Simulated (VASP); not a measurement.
# Te (P6_3/mmc) in VASP: further runs

Runs on Te. Level: BLYP. Tasks: single point.

Program: VASP 6.6.1. These are calculated values, not measurements. Logs are shortened: lines on timing, memory, paths and dates and some standing lists are left out, and cuts for length are marked.

### 1 The cell of the first run

The structure is hexagonal, space group P6_3/mmc (No. 194). The conventional cell has a = 4.418 Å, b = 4.418 Å, c = 4.533 Å, α = 90.00°, β = 90.00°, γ = 120.00°. Te (site symmetry -6m2) has 14 Te at 3.41 to 4.53 Å within 4.6 Å.

This isn't the form of Te at room conditions, which is trigonal, of chains.

### 2 Single point, BLYP (38.31 Å³/atom)

The input, INCAR:

```
SYSTEM = Te
PREC = Accurate
ENCUT = 500
EDIFF = 1E-6
ISMEAR = -1
SIGMA = 0.1
LREAL = .FALSE.
LASPH = .TRUE.
NELM = 120
ALGO = Normal
ISIF = 2
LWAVE = .FALSE.
LCHARG = .FALSE.
GGA = B5
ALDAX = 1.0
AGGAX = 1.0
AGGAC = 1.0
ALDAC = 0.0
NBANDS = 13
GGA_COMPAT = .FALSE.
```

The input, KPOINTS:

```
Automatic mesh
0
G
  10 10 8
  0 0 0
```

The input, POSCAR:

```
Te
1.0
    4.4177090392      0.0000000000      0.0000000000
   -2.2088545196      3.8258482545      0.0000000000
    0.0000000000      0.0000000000      4.5334057957
Te
2
Direct
    0.3333333333      0.6666666667      0.2500000000
    0.6666666667      0.3333333333      0.7500000000
```

Potentials or basis: VASP PAW PBE potentials, release 64 (Te).

Command:

```
cat potpaw_PBE.64/Te/POTCAR > POTCAR
mpirun -np 1 vasp_std > vasp.out
```

OUTCAR:

```text
SYSTEM = Te
   PREC = Accurate
   ENCUT = 500
   EDIFF = 1E-6
   ISMEAR = -1
   LREAL = .FALSE.
   LASPH = .TRUE.
   NELM = 120
   ISIF = 2
   GGA = B5

 ion  position               nearest neighbor table
   1  0.333  0.667  0.250-   2 3.41   2 3.41   2 3.41   2 3.41   2 3.41   2 3.41
   2  0.667  0.333  0.750-   1 3.41   1 3.41   1 3.41   1 3.41   1 3.41   1 3.41

  LATTYP: Found a hexagonal cell.
 ALAT       =     4.4177090392
 C/A-ratio  =     1.0261893111

  Lattice vectors:

 A1 = (   4.4177090392,   0.0000000000,   0.0000000000)
 A2 = (  -2.2088545196,   3.8258482545,   0.0000000000)
 A3 = (   0.0000000000,   0.0000000000,   4.5334057957)

Analysis of symmetry for initial positions (statically):
=====================================================================
 Subroutine PRICEL returns:
 Original cell was already a primitive cell.

 Routine SETGRP: Setting up the symmetry group for a
 hexagonal supercell.

 Subroutine GETGRP returns: Found 24 space group operations
 (whereof 12 operations were pure point group operations)
 out of a pool of 24 trial point group operations.

The static configuration has the point symmetry D_3d.
 The point group associated with its full space group is D_6h.

Analysis of symmetry for dynamics (positions and initial velocities):
=====================================================================
 Subroutine PRICEL returns:
 Original cell was already a primitive cell.

 Routine SETGRP: Setting up the symmetry group for a
 hexagonal supercell.

 Subroutine GETGRP returns: Found 24 space group operations
 (whereof 12 operations were pure point group operations)
 out of a pool of 24 trial point group operations.

The dynamic configuration has the point symmetry D_3d.
 The point group associated with its full space group is D_6h.

 Subroutine INISYM returns: Found 24 space group operations
 (whereof 12 operations are pure point group operations),
 and found     1 'primitive' translations

----------------------------------------------------------------------------------------

                                     Primitive cell

  volume of cell :      76.6213

  direct lattice vectors                    reciprocal lattice vectors
     4.417709039  0.000000000  0.000000000     0.226361671  0.130689972  0.000000000
    -2.208854520  3.825848254  0.000000000     0.000000000  0.261379943  0.000000000
     0.000000000  0.000000000  4.533405796     0.000000000  0.000000000  0.220584709

  length of vectors
     4.417709039  4.417709039  4.533405796     0.261379943  0.261379943  0.220584709

  position of ions in fractional coordinates (direct lattice)
     0.333333333  0.666666667  0.250000000
     0.666666667  0.333333333  0.750000000

  ion indices of the primitive-cell ions
   primitive index   ion index
                 1           1
                 2           2

----------------------------------------------------------------------------------------

 KPOINTS: Automatic mesh

Automatic generation of k-mesh.
 Grid dimensions read from file:
 generate k-points for:   10   10    8

 Generating k-lattice:

  Cartesian coordinates                     Fractional coordinates (reciprocal lattice)
     0.022636167  0.013068997  0.000000000     0.100000000  0.000000000  0.000000000
     0.000000000  0.026137994  0.000000000     0.000000000  0.100000000  0.000000000
     0.000000000  0.000000000  0.027573089     0.000000000  0.000000000  0.125000000

  Length of vectors
     0.026137994  0.026137994  0.027573089

  Shift w.r.t. Gamma in fractional coordinates (k-lattice)
     0.000000000  0.000000000  0.000000000

 Subroutine IBZKPT returns following result:
 ===========================================

 Found     70 irreducible k-points:

 Following reciprocal coordinates:
            Coordinates               Weight
  0.000000  0.000000  0.000000      1.000000
  0.100000 -0.000000  0.000000      6.000000
  0.200000 -0.000000  0.000000      6.000000
  0.300000 -0.000000  0.000000      6.000000
  0.400000 -0.000000  0.000000      6.000000
  0.500000 -0.000000  0.000000      3.000000
[... 16 lines left out ...]
  0.300000  0.100000  0.125000     24.000000
  0.400000  0.100000  0.125000     24.000000
 [... further k-points ...]
   k-points           NKPTS =     70   k-points in BZ     NKDIM =     70   number of bands    NBANDS=     13
   number of dos      NEDOS =    301   number of ions     NIONS =      2
   total plane-waves  NPLWV =  36864
   dimension x,y,z NGX =    32 NGY =   32 NGZ =   36
   dimension x,y,z NGXF=    64 NGYF=   64 NGZF=   72
   ions per type =               2
   NGX,Y,Z   is equivalent  to a cutoff of  12.04, 12.04, 13.20 a.u.
   NGXF,Y,Z  is equivalent  to a cutoff of  24.08, 24.08, 26.40 a.u.
 SYSTEM =  Te
   PREC   = accura    normal or accurate (medium, high low for compatibility)
   ISTART =      0    job   : 0-new  1-cont  2-samecut
   ICHARG =      2    charge: 1-file 2-atom 10-const
   ISPIN  =      1    spin polarized calculation?
   LNONCOLLINEAR =      F non collinear calculations
   LSORBIT =      F    spin-orbit coupling
   LASPH  =      T    aspherical Exc in radial PAW
   ENCUT  =  500.0 eV  36.75 Ry    6.06 a.u.   8.05  8.05  8.27*2*pi/ulx,y,z
   NELM   =    120;   NELMIN=  2; NELMDL= -5     # of ELM steps
   EDIFF  = 0.1E-05   stopping-criterion for ELM
   LREAL  =      F    real-space projection
   EDIFFG = 0.1E-04   stopping-criterion for IOM
   NSW    =      0    number of steps for IOM
   IBRION =     -1    ionic relax: 0-MD 1-quasi-New 2-CG
   NFREE  =      0    steps in history (QN), initial steepest desc. (CG)
   ISIF   =      2    stress and relaxation
   ISYM   =      2    0-nonsym 1-usesym 2-fastsym
   POTIM  = 0.5000    time-step for ionic-motion
   TEBEG  =    0.0;   TEEND  =   0.0 temperature during run
   PSTRESS=    0.0 pullay stress
   NELECT =      12.0000    total number of electrons
   NUPDOWN=      -1.0000    fix difference up-down
   EMIN   =  10.00;   EMAX   =-10.00  energy-range for DOS
   EFERMI =   0.00;   METHOD = LEGACY
   ISMEAR =    -1;   SIGMA  =   0.10  broadening in eV -4-tet -1-fermi 0-gaus
   EFERMI_NEDOS =   21; number of points for ismear=-14 and -15
   IALGO  =     38    algorithm
   IMIX   =      4    mixing-type and parameters
     AMIX     =   0.40;   BMIX     =  1.00
     AMIX_MAG =   1.60;   BMIX_MAG =  1.00
  volume/ion in A,a.u.               =      38.31       258.53
  Fermi-wavevector in a.u.,A,eV,Ry     =   0.882440  1.667571 10.594873  0.778701
  Thomas-Fermi vector in A             =   2.003072
   LORBIT       =      0    0 simple, 1 ext, 2 COOP (PROOUT), +10 PAW based schemes
   GGA     = B5    functional components
   LHFCALC =     F    Hartree Fock is set to
   AEXX    =    0.0000 exact exchange contribution
   IVDW    =     0    specifies the selected vdW correction
   LEPSILON=     F    determine dielectric tensor
   LRPA    =     F    only Hartree local field effects (RPA)
 non-spin polarized calculation
  energy-cutoff  :      500.00
  volume of cell :       76.62
 maximum number of plane-waves:      1964
   NGX = 17   NGY = 17   NGZ = 17

 number of electron      12.0000000 magnetization

 Free energy of the ion-electron system (eV)
  ---------------------------------------------------
  ext. energy  EPLUGINS =         0.00000000
  ---------------------------------------------------
  free energy    TOTEN  =        -4.60975446 eV

  energy without entropy =       -4.55842647  energy(sigma->0) =       -4.58409047

 E-fermi :   4.8234     XC(G=0):  -8.0351

 val. band max:        4.8231852161   @ k =   0.3000   0.2000   0.2500
 cond. band min:       4.8666879143   @ k =   0.4000  -0.0000   0.0000
 fundamental gap:      0.0435026983
 Fermi energy:         4.8233937186

 k-point     1 :       0.0000    0.0000    0.0000
  band No.  band energies     occupation
      1      -7.5437      2.00000
      2      -4.0987      2.00000
      3       1.5933      2.00000
      4       3.0865      2.00000
      5       3.0865      2.00000
      6       5.4182      0.00521
      7       5.4182      0.00521
      8       7.1161      0.00000
      9       8.8621      0.00000
     10      10.6301      0.00000
     11      12.6987      0.00000
     12      12.6987      0.00000
     13      13.8576      0.00000

 k-point     2 :       0.1000   -0.0000    0.0000
  band No.  band energies     occupation
      1      -7.4765      2.00000
      2      -4.1743      2.00000
      3       1.6744      2.00000
      4       2.9319      2.00000
      5       2.9471      2.00000
      6       5.2588      0.02537
      7       5.5692      0.00115
      8       6.8888      0.00000
      9       9.1109      0.00000
     10      10.9755      0.00000
     11      12.2810      0.00000
     12      12.7262      0.00000
     13      13.6560      0.00000

 k-point     3 :       0.2000   -0.0000    0.0000
  band No.  band energies     occupation
      1      -7.2808      2.00000
      2      -4.3972      2.00000
      3       1.9122      2.00000
      4       2.5844      2.00000
      5       2.6485      2.00000
      6       4.9275      0.52172
      7       5.8835      0.00005
      8       6.3085      0.00000
      9       9.6179      0.00000
     10      11.0820      0.00000
     11      12.6500      0.00000
     12      12.9312      0.00000
     13      13.2731      0.00000
[... 305 lines left out ...]
 k-point    23 :       0.3000    0.1000    0.1250
  band No.  band energies     occupation
      1      -6.6844      2.00000
      2      -5.0319      2.00000
      3       1.5186      2.00000
      4       2.0602      2.00000
      5       3.3736      2.00000
      6       3.8365      1.99990
      7       5.7915      0.00012
      8       5.9274      0.00003
      9       9.7757      0.00000
     10      11.7359      0.00000
     11      12.1989      0.00000
     12      13.1839      0.00000
     13      14.5765      0.00000

 k-point    24 :       0.4000    0.1000    0.1250
  band No.  band energies     occupation
      1      -6.3739      2.00000
      2      -5.3457      2.00000
      3       1.4005      2.00000
      4       2.0988      2.00000
      5       3.1768      2.00000
      6       3.7621      1.99995
      7       5.6257      0.00066
      8       5.9427      0.00003
      9       9.4973      0.00000
     10      11.7803      0.00000
     11      13.1133      0.00000
     12      13.1895      0.00000
     13      14.5597      0.00000

 [... further k-points ...]

------------------------ aborting loop because EDIFF is reached ----------------------------------------

  FORCE on cell =-STRESS in cart. coord.  units (eV):
  Direction    XX          YY          ZZ          XY          YZ          ZX
  --------------------------------------------------------------------------------------
  -------------------------------------------------------------------------------------
  Total       -0.8616744     -0.8616744     -1.5576869      0.0000000      0.0000000      0.0000000
  in kB      -18.0179058    -18.0179058    -32.5717660      0.0000000      0.0000000      0.0000000
  external PRESSURE =     -22.8691925 kB  Pullay stress =       0.0000000 kB

 VOLUME and BASIS-vectors are now :
 -----------------------------------------------------------------------------
  energy-cutoff  :      500.00
  volume of cell :       76.62
      direct lattice vectors                 reciprocal lattice vectors
     4.417709039  0.000000000  0.000000000     0.226361671  0.130689972  0.000000000
    -2.208854520  3.825848254  0.000000000     0.000000000  0.261379943  0.000000000
     0.000000000  0.000000000  4.533405796     0.000000000  0.000000000  0.220584709

 POSITION                                       TOTAL-FORCE (eV/Angst)
 -----------------------------------------------------------------------------------
     -0.00000      2.55057      1.13335        -0.000000     -0.000000      0.000000
      2.20885      1.27528      3.40005         0.000000      0.000000      0.000000
 -----------------------------------------------------------------------------------
    total drift:                               -0.000000      0.000000      0.000000

  FREE ENERGIE OF THE ION-ELECTRON SYSTEM (eV)
  ---------------------------------------------------
  free  energy   TOTEN  =        -4.6097544612 eV

  energy  without entropy=       -4.5584264739  energy(sigma->0) =       -4.58409047
```

Run time: 53 s. Hardware: 1 thread of Intel Xeon 8259CL, shared host; peak memory 0.21 GiB.

Results:

```yaml
Free_energy: -4.6098 eV
Pressure: -2.3 GPa
Band_gap_on_the_k_mesh: zero (bands 6 and 7 overlap by 1.38 eV)
```

Stress tensor (GPa, compression positive):
```
-1.80  0.00  0.00
 0.00 -1.80  0.00
 0.00  0.00 -3.26
```

Levels at points of the mesh, in eV from the Fermi level:
| k point | band 2 | band 3 | band 4 | band 5 | band 6 | band 7 | band 8 | band 9 | band 10 | band 11 |
| --- | --- | --- | --- | --- | --- | --- | --- | --- | --- | --- |
| (0.00, 0.00, 0.00) | -8.92 | -3.23 | -1.74 | -1.74 | 0.59 | 0.59 | 2.29 | 4.04 | 5.81 | 7.88 |
| (0.50, 0.00, 0.00) | -10.18 | -2.89 | -2.74 | -1.84 | -0.44 | -0.31 | 1.56 | 4.07 | 7.82 | 7.87 |
| (0.00, 0.00, 0.50) | -11.01 | -1.01 | -1.01 | -0.55 | -0.55 | -0.55 | -0.55 | 6.63 | 6.63 | 6.63 |
| (0.50, 0.00, 0.50) | -10.52 | -4.17 | -4.17 | -1.13 | -1.13 | 1.00 | 1.00 | 7.03 | 7.03 | 10.79 |

Caveat: the PAW data sets were made with another functional, which shifts forces and pressure a little; spin-orbit coupling is left out, which moves the levels of the heavy elements.

(Continued in part 2 of 2.)

The gap in the log of VASP goes by the Fermi energy; the results here count the filled bands.